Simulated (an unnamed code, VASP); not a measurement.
## One calculation of Mn3Si, two programs

INCAR

```
PREC = Accurate
ENCUT = 540
EDIFF = 1E-6
ISMEAR = 0
SIGMA = 0.1
LREAL = F
LASPH = T
NELM = 300
ALGO = All
ISIF = 2
LWAVE = F
LCHARG = F
ISPIN = 2
MAGMOM = 4 4 4 0
LORBIT = 11
LMAXMIX = 4
GGA = PS
NBANDS = 34
GGA_COMPAT = F
ISEARCH = 1
KPAR = 4
```

KPOINTS

```
regular mesh
0
Gamma
  6 6 6
```

The input POSCAR:

```
Mn3Si
1.0
    0.0000000000      2.8403466234      2.8403466234
    2.8403466234      0.0000000000      2.8403466234
    2.8403466234      2.8403466234      0.0000000000
Mn Si
3 1
Direct
    0.7500000000      0.7500000000      0.7500000000
    0.2500000000      0.2500000000      0.2500000000
    0.5000000000      0.5000000000      0.5000000000
    0.0000000000      0.0000000000      0.0000000000
```

Input for the unnamed code:

```yaml
crystal:
  lattice:
    - [0.0, 2.8403466234, 2.8403466234]
    - [2.8403466234, 0.0, 2.8403466234]
    - [2.8403466234, 2.8403466234, 0.0]
  atoms:
    - { symbol: Mn, position: [0.75, 0.75, 0.75], spin: 4.0 }
    - { symbol: Mn, position: [0.25, 0.25, 0.25], spin: 4.0 }
    - { symbol: Mn, position: [0.5, 0.5, 0.5], spin: 4.0 }
    - { symbol: Si, position: [0.0, 0.0, 0.0] }
basis:
  ecutwfc: 420
kpoints:
  mp_grid: { grid: [6, 6, 6] }
hamiltonian:
  xc: pbesol
scf:
  occupations: { method: gaussian, width: 0.1 }
  lower_state_search: "off"
output:
  forces: true
  stress: true
  eigenvalues: true
  populations: true
magnetization:
  spin_polarized: true
```

Alike in both runs: task single point; functional PBEsol; k mesh 6 × 6 × 6; occupations gaussian, width 0.1 eV; collinear spin.

|  | VASP | unnamed code |
| --- | --- | --- |
| version | VASP 6.6.1 | unnamed code |
| potentials or method | VASP PAW PBE potentials, release 64 (Mn_pv, Si) | scalar-relativistic, plane waves, PAW |
| plane-wave cutoff (eV) | 540 | 420 |
| valence electrons in the cell | 43 | 49 |

|  | VASP | unnamed code | unnamed code less VASP |
| --- | --- | --- | --- |
| gap on the k mesh at the Fermi level (eV) | none | none | - |
| pressure (GPa) | -12.1 | -12.4 | -0.33 |
| net moment per atom (μB) | 0.26 | 0.26 | 0.000 |
| size of the moment on the site where the two differ most (μB) | 2.54 | 2.45 | -0.087 |

VASP's potentials were made for PBE, not for PBEsol. Site moments also hang on the region over which each program counts them. A gap of «none» marks a metal or a gap that the smearing closes. VASP's potentials hold 43 valence electrons a cell and the unnamed code's 49, so a difference there can come from the potentials and not from the codes. The unnamed code's warnings: seeded moment not kept.

Run times:

|  | unnamed code | VASP |
| --- | --- | --- |
| wall time | 31 s | not given |
| run on | 1 thread | 4 cores (one MPI rank each) |
| processor | Intel Xeon Platinum 8259CL (Skylake/Cascade Lake) | Intel Xeon 6975P-C (Granite Rapids) |
| launch command | `dft run input.yaml --threads 1 --pin off --max-ram 2560MiB --backend cpu --events-out ev --progress --plain --runs-dir out` | `mpirun -np 4 vasp_std > vasp.out` |

Each time is that of a single run on a host shared with other jobs, which can slow it. A run may also have computed things that aren't shown. The unnamed code was a development build. These times show the scale of the cost.
